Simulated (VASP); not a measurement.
# TePb (Fm-3m) in VASP: further runs

Runs on TePb. Level: PBE. Tasks: single point.

Everything below comes from runs of VASP 6.6.1. Logs are shortened: lines on timing, memory, paths and dates and some standing lists are left out, and cuts for length are marked.

### 1 The cell of the first run

Symmetry: Fm-3m, No. 225, cubic system. The conventional cell has a = 6.635 Å, b = 6.635 Å, c = 6.635 Å, α = 90.00°, β = 90.00°, γ = 90.00°. Te (site symmetry m-3m) has 6 Pb at 3.32 Å within 4.4 Å. Pb (site symmetry m-3m) has 6 Te at 3.32 Å within 4.4 Å.

### 2 Single point, PBE (36.50 Å³/atom)

INCAR reads:

```
PREC     = Accurate       # precision mode
ENCUT    = 500            # plane-wave cutoff, eV
EDIFF    = 1E-6           # SCF threshold, eV
ISMEAR   = 0              # smearing method
SIGMA    = 0.02           # smearing width, eV
LREAL    = False          # projectors in reciprocal space
LASPH    = True           # aspherical terms in the spheres
NELM     = 120            # most SCF steps
ALGO     = Normal         # electronic algorithm
ISIF     = 2              # what is computed and relaxed
LWAVE    = False          # write WAVECAR
LCHARG   = False          # write CHGCAR
GGA      = PE             # functional
NBANDS   = 17             # bands
GGA_COMPAT= False
```

KPOINTS reads:

```
Automatic mesh
0
Gamma
  8 8 8
```

POSCAR reads:

```
TePb
1.0
    0.0000000000      3.3172820848      3.3172820848
    3.3172820848      0.0000000000      3.3172820848
    3.3172820848      3.3172820848      0.0000000000
Te Pb
1 1
Direct
    0.5000000000      0.5000000000      0.5000000000
    0.0000000000      0.0000000000      0.0000000000
```

Potentials or basis: VASP PAW PBE potentials, release 64 (Te, Pb_d).

Launch:

```bash
cat potpaw_PBE.64/Te/POTCAR potpaw_PBE.64/Pb_d/POTCAR > POTCAR
mpirun -np 1 vasp_std > vasp.out
```

OUTCAR:

```text
PREC = Accurate
   ENCUT = 500
   EDIFF = 1E-6
   ISMEAR = 0
   LREAL = False
   LASPH = True
   NELM = 120
   ISIF = 2
   GGA = PE

 ion  position               nearest neighbor table
   1  0.500  0.500  0.500-   2 3.32   2 3.32   2 3.32   2 3.32   2 3.32   2 3.32
   2  0.000  0.000  0.000-   1 3.32   1 3.32   1 3.32   1 3.32   1 3.32   1 3.32

  LATTYP: Found a face centered cubic cell.
 ALAT       =     6.6345641696

  Lattice vectors:

 A1 = (   0.0000000000,   3.3172820848,   3.3172820848)
 A2 = (   3.3172820848,   0.0000000000,   3.3172820848)
 A3 = (   3.3172820848,   3.3172820848,   0.0000000000)

Analysis of symmetry for initial positions (statically):
=====================================================================
 Subroutine PRICEL returns:
 Original cell was already a primitive cell.

 Routine SETGRP: Setting up the symmetry group for a
 face centered cubic supercell.

 Subroutine GETGRP returns: Found 48 space group operations
 (whereof 48 operations were pure point group operations)
 out of a pool of 48 trial point group operations.

The static configuration has the point symmetry O_h .

Analysis of symmetry for dynamics (positions and initial velocities):
=====================================================================
 Subroutine PRICEL returns:
 Original cell was already a primitive cell.

 Routine SETGRP: Setting up the symmetry group for a
 face centered cubic supercell.

 Subroutine GETGRP returns: Found 48 space group operations
 (whereof 48 operations were pure point group operations)
 out of a pool of 48 trial point group operations.

The dynamic configuration has the point symmetry O_h .

 Subroutine INISYM returns: Found 48 space group operations
 (whereof 48 operations are pure point group operations),
 and found     1 'primitive' translations

----------------------------------------------------------------------------------------

                                     Primitive cell

  volume of cell :      73.0091

  direct lattice vectors                    reciprocal lattice vectors
     0.000000000  3.317282085  3.317282085    -0.150725801  0.150725801  0.150725801
     3.317282085  0.000000000  3.317282085     0.150725801 -0.150725801  0.150725801
     3.317282085  3.317282085  0.000000000     0.150725801  0.150725801 -0.150725801

  length of vectors
     4.691345315  4.691345315  4.691345315     0.261064746  0.261064746  0.261064746

  position of ions in fractional coordinates (direct lattice)
     0.500000000  0.500000000  0.500000000
     0.000000000  0.000000000  0.000000000

  ion indices of the primitive-cell ions
   primitive index   ion index
                 1           1
                 2           2

----------------------------------------------------------------------------------------

 KPOINTS: Automatic mesh

Automatic generation of k-mesh.
 Grid dimensions read from file:
 generate k-points for:    8    8    8

 Generating k-lattice:

  Cartesian coordinates                     Fractional coordinates (reciprocal lattice)
    -0.018840725  0.018840725  0.018840725     0.125000000  0.000000000  0.000000000
     0.018840725 -0.018840725  0.018840725     0.000000000  0.125000000  0.000000000
     0.018840725  0.018840725 -0.018840725     0.000000000  0.000000000  0.125000000

  Length of vectors
     0.032633093  0.032633093  0.032633093

  Shift w.r.t. Gamma in fractional coordinates (k-lattice)
     0.000000000  0.000000000  0.000000000

 Subroutine IBZKPT returns following result:
 ===========================================

 Found     29 irreducible k-points:

 Following reciprocal coordinates:
            Coordinates               Weight
  0.000000  0.000000  0.000000      1.000000
  0.125000  0.000000  0.000000      8.000000
  0.250000  0.000000  0.000000      8.000000
  0.375000  0.000000  0.000000      8.000000
  0.500000  0.000000  0.000000      4.000000
  0.125000  0.125000  0.000000      6.000000
[... 16 lines left out ...]
  0.500000  0.250000  0.125000     48.000000
 -0.375000  0.250000  0.125000     24.000000
 [... further k-points ...]
   k-points           NKPTS =     29   k-points in BZ     NKDIM =     29   number of bands    NBANDS=     17
   number of dos      NEDOS =    301   number of ions     NIONS =      2
   total plane-waves  NPLWV =  46656
   dimension x,y,z NGX =    36 NGY =   36 NGZ =   36
   dimension x,y,z NGXF=    72 NGYF=   72 NGZF=   72
   ions per type =               1   1
   NGX,Y,Z   is equivalent  to a cutoff of  12.76, 12.76, 12.76 a.u.
   NGXF,Y,Z  is equivalent  to a cutoff of  25.51, 25.51, 25.51 a.u.
 SYSTEM =  unknown system
   PREC   = accura    normal or accurate (medium, high low for compatibility)
   ISTART =      0    job   : 0-new  1-cont  2-samecut
   ICHARG =      2    charge: 1-file 2-atom 10-const
   ISPIN  =      1    spin polarized calculation?
   LNONCOLLINEAR =      F non collinear calculations
   LSORBIT =      F    spin-orbit coupling
   LASPH  =      T    aspherical Exc in radial PAW
   ENCUT  =  500.0 eV  36.75 Ry    6.06 a.u.   8.55  8.55  8.55*2*pi/ulx,y,z
   NELM   =    120;   NELMIN=  2; NELMDL= -5     # of ELM steps
   EDIFF  = 0.1E-05   stopping-criterion for ELM
   LREAL  =      F    real-space projection
   EDIFFG = 0.1E-04   stopping-criterion for IOM
   NSW    =      0    number of steps for IOM
   IBRION =     -1    ionic relax: 0-MD 1-quasi-New 2-CG
   NFREE  =      0    steps in history (QN), initial steepest desc. (CG)
   ISIF   =      2    stress and relaxation
   ISYM   =      2    0-nonsym 1-usesym 2-fastsym
   POTIM  = 0.5000    time-step for ionic-motion
   TEBEG  =    0.0;   TEEND  =   0.0 temperature during run
   PSTRESS=    0.0 pullay stress
   NELECT =      20.0000    total number of electrons
   NUPDOWN=      -1.0000    fix difference up-down
   EMIN   =  10.00;   EMAX   =-10.00  energy-range for DOS
   EFERMI =   0.00;   METHOD = LEGACY
   ISMEAR =     0;   SIGMA  =   0.02  broadening in eV -4-tet -1-fermi 0-gaus
   EFERMI_NEDOS =   21; number of points for ismear=-14 and -15
   IALGO  =     38    algorithm
   IMIX   =      4    mixing-type and parameters
     AMIX     =   0.40;   BMIX     =  1.00
     AMIX_MAG =   1.60;   BMIX_MAG =  1.00
  volume/ion in A,a.u.               =      36.50       246.34
  Fermi-wavevector in a.u.,A,eV,Ry     =   1.063226  2.009207 15.380712  1.130450
  Thomas-Fermi vector in A             =   2.198704
   LORBIT       =      0    0 simple, 1 ext, 2 COOP (PROOUT), +10 PAW based schemes
   GGA     = PE    functional components
   LHFCALC =     F    Hartree Fock is set to
   AEXX    =    0.0000 exact exchange contribution
   IVDW    =     0    specifies the selected vdW correction
   LEPSILON=     F    determine dielectric tensor
   LRPA    =     F    only Hartree local field effects (RPA)
 non-spin polarized calculation
 Gauss-broadening in eV      SIGMA  =   0.02
  energy-cutoff  :      500.00
  volume of cell :       73.01
 maximum number of plane-waves:      1880
 NGX is ok and might be reduce to    36

 number of electron      19.9999997 magnetization

 Free energy of the ion-electron system (eV)
  ---------------------------------------------------
  ext. energy  EPLUGINS =         0.00000000
  ---------------------------------------------------
  free energy    TOTEN  =        -7.51571341 eV

  energy without entropy =       -7.51571341  energy(sigma->0) =       -7.51571341

 E-fermi :   4.8061     XC(G=0):  -8.9488

 val. band max:        4.6357133307   @ k =   0.5000   0.0000   0.0000
 cond. band min:       5.5185316372   @ k =   0.5000   0.0000   0.0000
 fundamental gap:      0.8828183066
 Fermi energy:         4.8060646288

 k-point     1 :       0.0000    0.0000    0.0000
  band No.  band energies     occupation
      1     -11.9703      2.00000
      2     -11.9703      2.00000
      3     -11.9666      2.00000
      4     -11.9666      2.00000
      5     -11.9666      2.00000
      6      -6.7519      2.00000
[... 9 lines left out ...]
     16      10.6149      0.00000
     17      11.9291      0.00000

 k-point     2 :       0.1250    0.0000    0.0000
  band No.  band energies     occupation
      1     -11.9716      2.00000
      2     -11.9716      2.00000
      3     -11.9663      2.00000
      4     -11.9650      2.00000
      5     -11.9650      2.00000
      6      -6.6328      2.00000
[... 9 lines left out ...]
     16      10.8886      0.00000
     17      12.8498      0.00000

 k-point     3 :       0.2500    0.0000    0.0000
  band No.  band energies     occupation
      1     -11.9752      2.00000
      2     -11.9752      2.00000
      3     -11.9655      2.00000
      4     -11.9605      2.00000
      5     -11.9605      2.00000
      6      -6.2926      2.00000
[... 9 lines left out ...]
     16      11.6439      0.00000
     17      14.5682      0.00000

 k-point     4 :       0.3750    0.0000    0.0000
  band No.  band energies     occupation
      1     -11.9789      2.00000
      2     -11.9789      2.00000
      3     -11.9647      2.00000
      4     -11.9558      2.00000
      5     -11.9558      2.00000
      6      -5.8137      2.00000
[... 9 lines left out ...]
     16      12.8053      0.00000
     17      15.0164      0.00000
[... 343 lines left out ...]
      1     -11.9844      2.00000
      2     -11.9710      2.00000
      3     -11.9672      2.00000
      4     -11.9578      2.00000
      5     -11.9566      2.00000
      6      -6.0192      2.00000
[... 9 lines left out ...]
     16      13.1645      0.00000
     17      13.6048      0.00000

 k-point    23 :       0.5000    0.2500    0.1250
  band No.  band energies     occupation
      1     -11.9879      2.00000
      2     -11.9738      2.00000
      3     -11.9645      2.00000
      4     -11.9565      2.00000
      5     -11.9538      2.00000
      6      -5.6043      2.00000
[... 9 lines left out ...]
     16      13.5184      0.00000
     17      14.5008      0.00000

 k-point    24 :      -0.3750    0.2500    0.1250
  band No.  band energies     occupation
      1     -11.9890      2.00000
      2     -11.9753      2.00000
      3     -11.9618      2.00000
      4     -11.9579      2.00000
      5     -11.9522      2.00000
      6      -5.3675      2.00000
[... 9 lines left out ...]
     16      14.4042      0.00000
     17      14.6616      0.00000

 [... further k-points ...]

------------------------ aborting loop because EDIFF is reached ----------------------------------------

  FORCE on cell =-STRESS in cart. coord.  units (eV):
  Direction    XX          YY          ZZ          XY          YZ          ZX
  --------------------------------------------------------------------------------------
  -------------------------------------------------------------------------------------
  Total       -0.5085871     -0.5085871     -0.5085871     -0.0000000     -0.0000000      0.0000000
  in kB      -11.1608871    -11.1608871    -11.1608871     -0.0000000     -0.0000000      0.0000000
  external PRESSURE =     -11.1608871 kB  Pullay stress =       0.0000000 kB

 VOLUME and BASIS-vectors are now :
 -----------------------------------------------------------------------------
  energy-cutoff  :      500.00
  volume of cell :       73.01
      direct lattice vectors                 reciprocal lattice vectors
     0.000000000  3.317282085  3.317282085    -0.150725801  0.150725801  0.150725801
     3.317282085  0.000000000  3.317282085     0.150725801 -0.150725801  0.150725801
     3.317282085  3.317282085  0.000000000     0.150725801  0.150725801 -0.150725801

 POSITION                                       TOTAL-FORCE (eV/Angst)
 -----------------------------------------------------------------------------------
      3.31728      3.31728      3.31728         0.000000      0.000000     -0.000000
      0.00000      0.00000      0.00000         0.000000      0.000000      0.000000
 -----------------------------------------------------------------------------------
    total drift:                               -0.000000      0.000000      0.000000

  FREE ENERGIE OF THE ION-ELECTRON SYSTEM (eV)
  ---------------------------------------------------
  free  energy   TOTEN  =        -7.5157134113 eV

  energy  without entropy=       -7.5157134113  energy(sigma->0) =       -7.51571341
```

It took 45 s on 1 thread of Intel Xeon 8481C, shared host; peak memory 0.21 GiB.

Results:

- Free energy: -7.5157 eV
- Pressure: -1.1 GPa
- Band gap on the k mesh: 0.88 eV

Levels at points of the mesh, in eV from the valence-band top:
| k point | band 8 | band 9 | band 10 | band 11 | band 12 | band 13 |
| --- | --- | --- | --- | --- | --- | --- |
| (0.00, 0.00, 0.00) | -1.05 | -1.05 | -1.05 | 3.99 | 3.99 | 3.99 |
| (0.50, 0.00, 0.00) | -0.64 | -0.64 | 0.00 | 0.88 | 1.46 | 1.46 |
| (0.50, 0.50, 0.00) | -3.89 | -2.35 | -2.35 | 3.63 | 5.20 | 5.20 |

Caveat: spin-orbit coupling is left out, which moves the levels of the heavy elements. A k mesh can miss the band edges.

### 3 Single point, PBE (38.63 Å³/atom)

This run uses another cell than the first one, of 38.63 Å³/atom.

INCAR reads:

```
ALGO = Normal
EDIFF = 1E-6
ENCUT = 500
GGA = PE
GGA_COMPAT = F
ISIF = 2
ISMEAR = 0
LASPH = T
LCHARG = F
LREAL = F
LWAVE = F
NBANDS = 17
NELM = 120
PREC = Accurate
SIGMA = 0.02
```

KPOINTS reads:

```
k-points
0
Gamma
  8 8 8
```

POSCAR reads:

```
TePb
1.0
    0.0000000000      3.3804835560      3.3804835560
    3.3804835560      0.0000000000      3.3804835560
    3.3804835560      3.3804835560      0.0000000000
Te Pb
1 1
Direct
    0.5000000000      0.5000000000      0.5000000000
    0.0000000000      0.0000000000      0.0000000000
```

Potentials or basis: VASP PAW PBE potentials, release 64 (Te, Pb_d).

Launch:

```bash
cat potpaw_PBE.64/Te/POTCAR potpaw_PBE.64/Pb_d/POTCAR > POTCAR
mpirun -np 1 vasp_std > vasp.out
```

Run time: 25 s. Hardware: 1 thread of Intel Xeon 8481C, shared host; peak memory 0.22 GiB.

Results (log left out):

```
Free energy            : -7.4640 eV
Pressure               : -2.8 GPa
Band gap on the k mesh : 0.96 eV
```

Levels at points of the mesh, in eV from the valence-band top:
```csv
k point,band 8,band 9,band 10,band 11,band 12,band 13
"(0.00, 0.00, 0.00)",-0.86,-0.86,-0.86,3.90,3.90,3.90
"(0.50, 0.00, 0.00)",-0.48,-0.48,0.00,0.96,1.56,1.56
"(0.50, 0.50, 0.00)",-3.50,-2.07,-2.07,3.84,4.99,4.99
```

Caveat: spin-orbit coupling is left out, which moves the levels of the heavy elements. A k mesh can miss the band edges.

[end of part 1 of 2]
